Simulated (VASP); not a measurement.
Here is a VASP 6.6.1 calculation.

The input INCAR:

```
PREC     = Accurate       # precision mode
ENCUT    = 600            # plane-wave cutoff, eV
EDIFF    = 1E-8           # SCF threshold, eV
ISMEAR   = 0              # smearing method
SIGMA    = 0.01           # smearing width, eV
LREAL    = F              # projectors in reciprocal space
LASPH    = T              # aspherical terms in the spheres
NELM     = 60             # most SCF steps
ALGO     = Normal         # electronic algorithm
ISIF     = 3              # what is computed and relaxed
LWAVE    = F              # write WAVECAR
LCHARG   = F              # write CHGCAR
GGA      = CA             # functional
IBRION   = 6              # ionic algorithm
NFREE    = 2            
POTIM    = 0.015          # step
NSW      = 1              # ionic steps
```

The input KPOINTS:

```
regular mesh
0
Gamma
  8 8 8
```

POSCAR

```
SnSe
1.0
    0.0000000000      2.9025647421      2.9025647421
    2.9025647421      0.0000000000      2.9025647421
    2.9025647421      2.9025647421      0.0000000000
Sn Se
1 1
Direct
    0.0000000000      0.0000000000      0.0000000000
    0.5000000000      0.5000000000      0.5000000000
```

Potentials or basis: VASP PAW LDA potentials, release 64 (Sn_d, Se).

Run with:

```bash
$ cat potpaw_LDA.64/Sn_d/POTCAR potpaw_LDA.64/Se/POTCAR > POTCAR
$ mpirun -np 1 vasp_std > vasp.out
```

(1) Predict the elastic constants C11, C12, C44.

(2) Predict the Voigt bulk modulus.

(3) Predict the highest phonon frequency at Γ, LO-TO splitting left out.

Answers

(1) 192, 15, 19 GPa.

(2) 74 GPa.

(3) 76 cm⁻¹.

Note on the elastic constants: the cell is under a pressure of 3.2 GPa, the mean of the first three numbers on OUTCAR's first "in kB" line. With IBRION = 6, VASP's tables follow a convention in which the nine constants of the upper-left block (C11, C12, …, C33) lack the cell's pressure, while stability, moduli and sound speeds follow from the slopes of stress against strain, which include it. So 3.2 GPa was added to those nine, and the others, such as C44, are unchanged. That makes C11 192 GPa in place of 189, and the Voigt bulk modulus 74 GPa in place of 71.

Caveat: the cell is under stress, which shifts elastic constants.

The LDA elastic-constant run behind this (2 atoms in its input) took 5.5 min on one MPI rank of Intel Xeon 6975P-C (Granite Rapids). The host was shared with other jobs.
